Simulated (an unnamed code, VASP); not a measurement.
# Two plane-wave programs on Mg2SeS

```xyz
16
Lattice="3.6979 0.0000 0.0000 0.0000 3.6979 0.0000 0.0000 0.0000 21.7043" Properties=species:S:1:pos:R:3 pbc="T T T"
Mg    0.0000    0.0000    0.0382
Mg    1.8489    1.8489    2.6131
Mg    0.0000    0.0000    5.2313
Mg    1.8489    1.8489    7.8062
Mg    0.0000    0.0000   10.4822
Mg    1.8489    1.8489   13.3951
Mg    0.0000    0.0000   16.1536
Mg    1.8489    1.8489   19.0665
S     1.8489    1.8489    0.0109
S     0.0000    0.0000    2.6263
S     1.8489    1.8489    5.2181
S     0.0000    0.0000    7.8335
Se    1.8489    1.8489   10.5573
Se    0.0000    0.0000   13.3482
Se    1.8489    1.8489   16.2005
Se    0.0000    0.0000   18.9913
```

Alike in both runs: functional PBE; k mesh 8 × 8 × 2; occupations gaussian, width 0.03 eV; no spin polarisation.

The unnamed code relaxed the structure, and its values are those at the end. VASP's run is a single point on that final structure, the one shown.

|  | VASP | unnamed code |
| --- | --- | --- |
| version | VASP 6.6.1 | unnamed code |
| potentials or method | VASP PAW PBE potentials, release 64 (Mg, S, Se) | scalar-relativistic, plane waves, PAW |
| plane-wave cutoff (eV) | 520 | 420 |
| valence electrons in the cell | 64 | 168 |

```tsv
	VASP	unnamed code	unnamed code less VASP
gap on the k mesh at the Fermi level (eV)	2.08	2.10	+0.020
least direct gap on the mesh (eV)	2.32	2.34	+0.018
```

VASP's potentials hold 64 valence electrons a cell and the unnamed code's 168, so a difference there can come from the potentials and not from the codes.

Time and hardware:

|  | unnamed code | VASP |
| --- | --- | --- |
| wall time | 112 s | not given |
| run on | 4 threads | 1 core |
| processor | Intel Xeon at 2.5 GHz (Skylake/Cascade Lake) | virtual AMD Turin |
| launch command | `dft run input.yaml --threads 4 --pin off --max-ram 10240MiB --backend cpu --events-out ev --progress --plain --runs-dir out` | `mpirun -np 1 vasp_std > vasp.out` |

Each time is that of a single run on a host shared with other jobs, which can slow it. The unnamed code's time covers its whole relaxation, of 4 steps. The unnamed code was a development build.
